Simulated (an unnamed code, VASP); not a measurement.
# Two plane-wave programs on CoOs2

```
Co Os
1.0
     3.32491    0.00000    0.00000
    -1.66245    2.87945    0.00000
     0.00000    0.00000    3.59002
Co Os
1 2
Direct
  0.00000 0.00000 0.00000
  0.33333 0.66667 0.50000
  0.66667 0.33333 0.50000
```

Alike in both runs: task relaxation of cell and atoms; functional PBE; k mesh 6 × 6 × 6; occupations gaussian, width 0.1 eV; no spin polarisation.

```csv
,VASP,unnamed code
version,VASP 6.6.1,unnamed code
potentials or method,"VASP PAW PBE potentials, release 64 (Co, Os), cutoff 600 eV","scalar-relativistic, plane waves, PAW"
valence electrons in the cell,25,49
```

VASP gave:

| Item | Value |
| --- | --- |
| gap on the k mesh at the Fermi level, each at its own relaxed structure (eV) | none |
| relaxed volume (Å³/atom) | 13.85 |
| relaxed length of the cell vector where the two differ most in proportion (Å) | 4.231 |

Q: What did the unnamed code give for the same quantities?

A: gap on the k mesh at the Fermi level, each at its own relaxed structure (eV): none; relaxed volume (Å³/atom): 13.87; relaxed length of the cell vector where the two differ most in proportion (Å): 4.235.

A gap of «none» marks a metal or a gap that the smearing closes. VASP's potentials hold 25 valence electrons a cell and the unnamed code's 49, so a difference there can come from the potentials and not from the codes.

The k mesh is coarse, so the values compare programs but aren't converged. Neither program's run includes spin-orbit coupling. Noted on VASP's run: the volume moved by over 15 %.

Time and hardware:

|  | VASP | unnamed code |
| --- | --- | --- |
| wall time | not given | 18 s |
| run on | 1 core | 1 thread |
| processor | AMD EPYC 7R13 (Zen 3) | Intel Xeon 6975P-C (Granite Rapids) |
| launch command | `mpirun -np 1 vasp_std > vasp.out` | `dft run input.yaml --threads 1 --pin off --max-ram 2560MiB --backend cpu --events-out ev --progress --plain --runs-dir out` |

Each run was timed once on a host shared with other jobs, which can slow it. The unnamed code's time covers its whole relaxation, of 15 steps. The unnamed code was a development build.
